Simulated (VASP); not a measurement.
Runs of VASP 6.6.1 on C. The structure is that of space group Im-3m (No. 229), or close to it. The cells are those of the table. 

| task | cell | cutoff (eV) | gap on the mesh (eV) | pressure (GPa) |
| --- | --- | --- | --- | --- |
| electric field gradients | a = 2.030 Å, angles 109.5°, 1 atom | 520 | none | 6.3 |
| electric field gradients | a = 2.071 Å, angles 109.5°, 1 atom | 520 | none | -5.0 |
| electric field gradients | a = 2.051 Å, angles 109.5°, 1 atom | 520 | none | (a) |
| single point | a = 2.051 Å, angles 109.5°, 1 atom | 600 | none | -0.1 |
| electric field gradients | a = 2.009 Å, angles 109.5°, 1 atom | 520 | none | 13.4 |
| electric field gradients | a = 2.091 Å, angles 109.5°, 1 atom | 520 | none | (b) |

Alike in all rows: level PBE; potentials or basis VASP PAW PBE potentials, release 64 (C); no spin polarisation; k mesh 16 × 16 × 16; smearing fermi-dirac 0.03 eV.

Task: Estimate the missing entries.

Result: (a) 0.1; (b) -8.8.

Caveats: the cell stands under pressure (at least some runs); the cell stands under tension (at least some runs).

A gap of «none» marks levels without a gap at the run's occupations.

Timing: 6 timed runs behind this needed 4.4 to 6 s of wall time each (median 5 s), on one MPI rank of Intel Xeon 8259CL. Among them: PBE single point, 4.8 s. Launch command: `mpirun -np 1 vasp_std > vasp.out`. The hosts were shared with other jobs.
